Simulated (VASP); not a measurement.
# Li3Ti (Pm-3m) in VASP: notebook

The runs below take Li3Ti through single point, relaxation of cell and atoms, with PBE.

Everything below comes from runs of VASP 6.6.1. Logs are shortened: lines on timing, memory, paths and dates and some standing lists are left out, and cuts for length are marked.

## 1. The cell of the first run

It takes space group Pm-3m (No. 221, cubic). The conventional cell has a = 4.167 Å, b = 4.167 Å, c = 4.167 Å, α = 90.00°, β = 90.00°, γ = 90.00°. Within 3.9 Å of Li (site symmetry 4/mmm) lie 8 Li at 2.95 Å and 4 Ti at 2.95 Å. Ti (site symmetry m-3m) has 12 Li at 2.95 Å within 3.9 Å.

## 2. Single point, PBE

INCAR

```
SYSTEM = Li3Ti
PREC     = Accurate       ! precision mode
ENCUT    = 520            ! plane-wave cutoff, eV
EDIFF    = 1E-7           ! SCF threshold, eV
ISMEAR   = 0              ! smearing method
SIGMA    = 0.1            ! smearing width, eV
LREAL    = .False.        ! projectors in reciprocal space
LASPH    = .True.         ! aspherical terms in the spheres
NELM     = 100            ! most SCF steps
ALGO     = Normal         ! electronic algorithm
ISIF     = 2              ! what is computed and relaxed
LWAVE    = .False.        ! write WAVECAR
LCHARG   = .False.        ! write CHGCAR
GGA      = PE             ! functional
NBANDS   = 18             ! bands
```

KPOINTS

```
regular mesh
0
Gamma
  12 12 12
  0 0 0
```

POSCAR

```
Li3Ti
1.0
    4.1665836062      0.0000000000      0.0000000000
    0.0000000000      4.1665836062      0.0000000000
    0.0000000000      0.0000000000      4.1665836062
Li Ti
3 1
Direct
    0.0000000000      0.5000000000      0.5000000000
    0.5000000000      0.0000000000      0.5000000000
    0.5000000000      0.5000000000      0.0000000000
    0.0000000000      0.0000000000      0.0000000000
```

Potentials or basis: VASP PAW PBE potentials, release 64 (Li_sv, Ti_sv).

Command:

```
> cat potpaw_PBE.64/Li_sv/POTCAR potpaw_PBE.64/Ti_sv/POTCAR > POTCAR
> mpirun -np 1 vasp_std > vasp.out
```

OUTCAR:

```text
SYSTEM = Li3Ti
   PREC = Accurate
   ENCUT = 520
   EDIFF = 1E-7
   ISMEAR = 0
   LREAL = .False.
   LASPH = .True.
   NELM = 100
   ISIF = 2
   GGA = PE

 ion  position               nearest neighbor table
   1  0.000  0.500  0.500-
   2  0.500  0.000  0.500-
   3  0.500  0.500  0.000-
   4  0.000  0.000  0.000-

  LATTYP: Found a simple cubic cell.
 ALAT       =     4.1665836062

  Lattice vectors:

 A1 = (   4.1665836062,   0.0000000000,   0.0000000000)
 A2 = (   0.0000000000,   4.1665836062,   0.0000000000)
 A3 = (   0.0000000000,   0.0000000000,   4.1665836062)

Analysis of symmetry for initial positions (statically):
=====================================================================
 Subroutine PRICEL returns:
 Original cell was already a primitive cell.

 Routine SETGRP: Setting up the symmetry group for a
 simple cubic supercell.

 Subroutine GETGRP returns: Found 48 space group operations
 (whereof 48 operations were pure point group operations)
 out of a pool of 48 trial point group operations.

The static configuration has the point symmetry O_h .

Analysis of symmetry for dynamics (positions and initial velocities):
=====================================================================
 Subroutine PRICEL returns:
 Original cell was already a primitive cell.

 Routine SETGRP: Setting up the symmetry group for a
 simple cubic supercell.

 Subroutine GETGRP returns: Found 48 space group operations
 (whereof 48 operations were pure point group operations)
 out of a pool of 48 trial point group operations.

The dynamic configuration has the point symmetry O_h .

 Subroutine INISYM returns: Found 48 space group operations
 (whereof 48 operations are pure point group operations),
 and found     1 'primitive' translations

----------------------------------------------------------------------------------------

                                     Primitive cell

  volume of cell :      72.3336

  direct lattice vectors                    reciprocal lattice vectors
     4.166583606  0.000000000  0.000000000     0.240004784  0.000000000  0.000000000
     0.000000000  4.166583606  0.000000000     0.000000000  0.240004784  0.000000000
     0.000000000  0.000000000  4.166583606     0.000000000  0.000000000  0.240004784

  length of vectors
     4.166583606  4.166583606  4.166583606     0.240004784  0.240004784  0.240004784

  position of ions in fractional coordinates (direct lattice)
     0.000000000  0.500000000  0.500000000
     0.500000000  0.000000000  0.500000000
     0.500000000  0.500000000  0.000000000
     0.000000000  0.000000000  0.000000000

  ion indices of the primitive-cell ions
   primitive index   ion index
                 1           1
                 2           2
                 3           3
                 4           4

----------------------------------------------------------------------------------------

 KPOINTS: regular mesh

Automatic generation of k-mesh.
 Grid dimensions read from file:
 generate k-points for:   12   12   12

 Generating k-lattice:

  Cartesian coordinates                     Fractional coordinates (reciprocal lattice)
     0.020000399  0.000000000  0.000000000     0.083333333  0.000000000  0.000000000
     0.000000000  0.020000399  0.000000000     0.000000000  0.083333333  0.000000000
     0.000000000  0.000000000  0.020000399     0.000000000  0.000000000  0.083333333

  Length of vectors
     0.020000399  0.020000399  0.020000399

  Shift w.r.t. Gamma in fractional coordinates (k-lattice)
     0.000000000  0.000000000  0.000000000

 Subroutine IBZKPT returns following result:
 ===========================================

 Found     84 irreducible k-points:

 Following reciprocal coordinates:
            Coordinates               Weight
  0.000000  0.000000  0.000000      1.000000
  0.083333  0.000000  0.000000      6.000000
  0.166667  0.000000  0.000000      6.000000
  0.250000  0.000000  0.000000      6.000000
  0.333333  0.000000  0.000000      6.000000
  0.416667  0.000000  0.000000      6.000000
[... 16 lines left out ...]
  0.333333  0.333333  0.000000     12.000000
  0.416667  0.333333  0.000000     24.000000
 [... further k-points ...]
   k-points           NKPTS =     84   k-points in BZ     NKDIM =     84   number of bands    NBANDS=     18
   number of dos      NEDOS =    301   number of ions     NIONS =      4
   total plane-waves  NPLWV =  32768
   dimension x,y,z NGX =    32 NGY =   32 NGZ =   32
   dimension x,y,z NGXF=    64 NGYF=   64 NGZF=   64
   ions per type =               3   1
   NGX,Y,Z   is equivalent  to a cutoff of  12.77, 12.77, 12.77 a.u.
   NGXF,Y,Z  is equivalent  to a cutoff of  25.54, 25.54, 25.54 a.u.
 SYSTEM =  Li3Ti
   PREC   = accura    normal or accurate (medium, high low for compatibility)
   ISTART =      0    job   : 0-new  1-cont  2-samecut
   ICHARG =      2    charge: 1-file 2-atom 10-const
   ISPIN  =      1    spin polarized calculation?
   LNONCOLLINEAR =      F non collinear calculations
   LSORBIT =      F    spin-orbit coupling
   LASPH  =      T    aspherical Exc in radial PAW
   ENCUT  =  520.0 eV  38.22 Ry    6.18 a.u.   7.75  7.75  7.75*2*pi/ulx,y,z
   NELM   =    100;   NELMIN=  2; NELMDL= -5     # of ELM steps
   EDIFF  = 0.1E-06   stopping-criterion for ELM
   LREAL  =      F    real-space projection
   EDIFFG = 0.1E-05   stopping-criterion for IOM
   NSW    =      0    number of steps for IOM
   IBRION =     -1    ionic relax: 0-MD 1-quasi-New 2-CG
   NFREE  =      0    steps in history (QN), initial steepest desc. (CG)
   ISIF   =      2    stress and relaxation
   ISYM   =      2    0-nonsym 1-usesym 2-fastsym
   POTIM  = 0.5000    time-step for ionic-motion
   TEBEG  =    0.0;   TEEND  =   0.0 temperature during run
   PSTRESS=    0.0 pullay stress
   NELECT =      21.0000    total number of electrons
   NUPDOWN=      -1.0000    fix difference up-down
   EMIN   =  10.00;   EMAX   =-10.00  energy-range for DOS
   EFERMI =   0.00;   METHOD = LEGACY
   ISMEAR =     0;   SIGMA  =   0.10  broadening in eV -4-tet -1-fermi 0-gaus
   EFERMI_NEDOS =   21; number of points for ismear=-14 and -15
   IALGO  =     38    algorithm
   IMIX   =      4    mixing-type and parameters
     AMIX     =   0.40;   BMIX     =  1.00
     AMIX_MAG =   1.60;   BMIX_MAG =  1.00
  volume/ion in A,a.u.               =      18.08       122.03
  Fermi-wavevector in a.u.,A,eV,Ry     =   1.084013  2.048488 15.987991  1.175084
  Thomas-Fermi vector in A             =   2.220093
   LORBIT       =      0    0 simple, 1 ext, 2 COOP (PROOUT), +10 PAW based schemes
   GGA     = PE    functional components
   LHFCALC =     F    Hartree Fock is set to
   AEXX    =    0.0000 exact exchange contribution
   IVDW    =     0    specifies the selected vdW correction
   LEPSILON=     F    determine dielectric tensor
   LRPA    =     F    only Hartree local field effects (RPA)
 non-spin polarized calculation
 Gauss-broadening in eV      SIGMA  =   0.10
  energy-cutoff  :      520.00
  volume of cell :       72.33
 maximum number of plane-waves:      1980
 NGX is ok and might be reduce to    32

 number of electron      20.9999972 magnetization

 Free energy of the ion-electron system (eV)
  ---------------------------------------------------
  ext. energy  EPLUGINS =         0.00000000
  ---------------------------------------------------
  free energy    TOTEN  =       -11.48642846 eV

  energy without entropy =      -11.45698416  energy(sigma->0) =      -11.47170631

 E-fermi :   2.3965     XC(G=0):  -8.4279

 val. band max:        2.3945822161   @ k =   0.3333   0.2500   0.0833
 cond. band min:       2.3998803387   @ k =   0.5000   0.2500   0.1667
 fundamental gap:      0.0052981227
 Fermi energy:         2.3964948854

 k-point     1 :       0.0000    0.0000    0.0000
  band No.  band energies     occupation
      1     -55.0023      2.00000
      2     -43.1172      2.00000
      3     -43.0877      2.00000
      4     -43.0877      2.00000
      5     -31.2335      2.00000
      6     -31.2335      2.00000
[... 10 lines left out ...]
     17       7.7162      0.00000
     18       9.9935      0.00000

 k-point     2 :       0.0833    0.0000    0.0000
  band No.  band energies     occupation
      1     -55.0023      2.00000
      2     -43.1167      2.00000
      3     -43.0882      2.00000
      4     -43.0877      2.00000
      5     -31.2338      2.00000
      6     -31.2334      2.00000
[... 10 lines left out ...]
     17       7.9202      0.00000
     18       9.9543      0.00000

 k-point     3 :       0.1667    0.0000    0.0000
  band No.  band energies     occupation
      1     -55.0023      2.00000
      2     -43.1154      2.00000
      3     -43.0895      2.00000
      4     -43.0878      2.00000
      5     -31.2350      2.00000
      6     -31.2333      2.00000
[... 10 lines left out ...]
     17       8.2020      0.00000
     18       9.8598      0.00000

 k-point     4 :       0.2500    0.0000    0.0000
  band No.  band energies     occupation
      1     -55.0022      2.00000
      2     -43.1134      2.00000
      3     -43.0915      2.00000
      4     -43.0878      2.00000
      5     -31.2365      2.00000
      6     -31.2332      2.00000
[... 375 lines left out ...]
      4     -43.0905      2.00000
      5     -31.2394      2.00000
      6     -31.2361      2.00000
[... 10 lines left out ...]
     17       7.8187      0.00000
     18       8.0607      0.00000

 k-point    23 :       0.3333    0.3333    0.0000
  band No.  band energies     occupation
      1     -55.0019      2.00000
      2     -43.1057      2.00000
      3     -43.0950      2.00000
      4     -43.0917      2.00000
      5     -31.2378      2.00000
      6     -31.2377      2.00000
[... 10 lines left out ...]
     17       7.1657      0.00000
     18       9.6705      0.00000

 k-point    24 :       0.4167    0.3333    0.0000
  band No.  band energies     occupation
      1     -55.0019      2.00000
      2     -43.1035      2.00000
      3     -43.0965      2.00000
      4     -43.0924      2.00000
      5     -31.2389      2.00000
      6     -31.2377      2.00000
[... 10 lines left out ...]
     17       7.7139      0.00000
     18       9.0485      0.00000

 [... further k-points ...]

------------------------ aborting loop because EDIFF is reached ----------------------------------------

  FORCE on cell =-STRESS in cart. coord.  units (eV):
  Direction    XX          YY          ZZ          XY          YZ          ZX
  --------------------------------------------------------------------------------------
  -------------------------------------------------------------------------------------
  Total       -0.0540188     -0.0540188     -0.0540188      0.0000000      0.0000000      0.0000000
  in kB       -1.1965069     -1.1965069     -1.1965069      0.0000000      0.0000000      0.0000000
  external PRESSURE =      -1.1965069 kB  Pullay stress =       0.0000000 kB

 VOLUME and BASIS-vectors are now :
 -----------------------------------------------------------------------------
  energy-cutoff  :      520.00
  volume of cell :       72.33
      direct lattice vectors                 reciprocal lattice vectors
     4.166583606  0.000000000  0.000000000     0.240004784  0.000000000  0.000000000
     0.000000000  4.166583606  0.000000000     0.000000000  0.240004784  0.000000000
     0.000000000  0.000000000  4.166583606     0.000000000  0.000000000  0.240004784

 POSITION                                       TOTAL-FORCE (eV/Angst)
 -----------------------------------------------------------------------------------
      0.00000      2.08329      2.08329         0.000000      0.000000      0.000000
      2.08329      0.00000      2.08329         0.000000      0.000000      0.000000
      2.08329      2.08329      0.00000         0.000000      0.000000      0.000000
      0.00000      0.00000      0.00000         0.000000      0.000000      0.000000
 -----------------------------------------------------------------------------------
    total drift:                                0.000000     -0.000000     -0.000000

  FREE ENERGIE OF THE ION-ELECTRON SYSTEM (eV)
  ---------------------------------------------------
  free  energy   TOTEN  =       -11.4864284634 eV

  energy  without entropy=      -11.4569841601  energy(sigma->0) =      -11.47170631
```

Wall time 1.8 min (1 thread of AMD EPYC (Zen 3), shared host); peak memory 0.21 GiB.

Results:

| Property | Result |
| --- | --- |
| Free energy | -11.4864 eV |
| Band gap on the k mesh | zero (an odd number of electrons rules out a gap without spin polarisation) |

Caveat: the cutoff is under 1.25 times the usual one of these potentials, so pressure, stress and relaxed cells hold a basis-set (Pulay) error.

## 3. Relaxation of cell and atoms, PBE

This run uses another cell than the first one, of 12.43 Å³/atom.

INCAR

```
PREC     = Accurate       # precision mode
ENCUT    = 600            # plane-wave cutoff, eV
EDIFF    = 1E-6           # SCF threshold, eV
ISMEAR   = 0              # smearing method
SIGMA    = 0.1            # smearing width, eV
LREAL    = F              # projectors in reciprocal space
LASPH    = T              # aspherical terms in the spheres
NELM     = 100            # most SCF steps
ALGO     = Normal         # electronic algorithm
ISIF     = 3              # what is computed and relaxed
LWAVE    = F              # write WAVECAR
LCHARG   = F              # write CHGCAR
GGA      = PE             # functional
IBRION   = 2              # ionic algorithm
NSW      = 90             # ionic steps
EDIFFG   = -0.04          # ionic threshold
```

KPOINTS

```
regular mesh
0
Gamma
  6 6 6
```

POSCAR

```
Li3Ti
1.0
    3.6774406341      0.0000000000      0.0000000000
    0.0000000000      3.6774406341      0.0000000000
    0.0000000000      0.0000000000      3.6774406341
Li Ti
3 1
Direct
    0.0000000000      0.5000000000      0.5000000000
    0.5000000000      0.0000000000      0.5000000000
    0.5000000000      0.5000000000      0.0000000000
    0.0000000000      0.0000000000      0.0000000000
```

Potentials or basis: VASP PAW PBE potentials, release 64 (Li_sv, Ti_sv).

Command:

```
> cat potpaw_PBE.64/Li_sv/POTCAR potpaw_PBE.64/Ti_sv/POTCAR > POTCAR
> mpirun -np 1 vasp_std > vasp.out
```

It took 78 s on 1 thread of Intel Xeon 8481C, shared host; peak memory 0.18 GiB.

The run converged. Its results:

- Free energy: -11.4548 eV
- Relaxed volume: 17.66 Å³/atom
- Relaxed cell: a = 4.134 Å, b = 4.134 Å, c = 4.134 Å, α = 90.00°, β = 90.00°, γ = 90.00°
- Space group after relaxing (to 0.1 Å): Pm-3m (No. 221)
- Energy gained by relaxing: 265.3 meV/atom
- Ionic steps: 4
- Pressure after relaxing: 0.1 GPa
- Band gap on the k mesh: zero (an odd number of electrons rules out a gap without spin polarisation)

Step by step:
| step | energy change (eV) | largest force (eV/Å) | pressure (GPa) | volume (Å³) |
| --- | --- | --- | --- | --- |
| 1 | 0.0000 | 0.0000 | 20.23 | 49.73 |
| 2 | -0.9162 | 0.0000 | 5.64 | 61.91 |
| 3 | -1.0568 | 0.0000 | 0.85 | 69.13 |
| 4 | -1.0610 | 0.0000 | 0.07 | 70.65 |

Final structure:
```
Li Ti
1.0
     4.13396    0.00000    0.00000
     0.00000    4.13396    0.00000
     0.00000    0.00000    4.13396
Li Ti
3 1
Cartesian
  0.0000 2.0670 2.0670
  2.0670 0.0000 2.0670
  2.0670 2.0670 0.0000
  0.0000 0.0000 0.0000
```

Levels at points of the mesh, in eV from the Fermi level:
```tsv
k point	band 8	band 9	band 10	band 11	band 12	band 13
(0.00, 0.00, 0.00)	-4.16	-0.19	-0.19	0.91	0.91	0.91
(0.50, 0.00, 0.00)	-2.87	-1.85	-0.29	0.15	0.15	0.96
(0.50, 0.50, 0.00)	-1.71	-1.35	-0.28	-0.28	0.38	0.38
(0.50, 0.50, 0.50)	-0.17	-0.17	-0.17	0.22	0.22	0.22
```

Caveat: the cutoff is under 1.25 times the usual one of these potentials, so pressure, stress and relaxed cells hold a basis-set (Pulay) error; the volume moved by over 15 % at a fixed basis, so the end points are rough.

[end of part 1 of 2]

The gap in the log of VASP goes by the Fermi energy; the results here count the filled bands.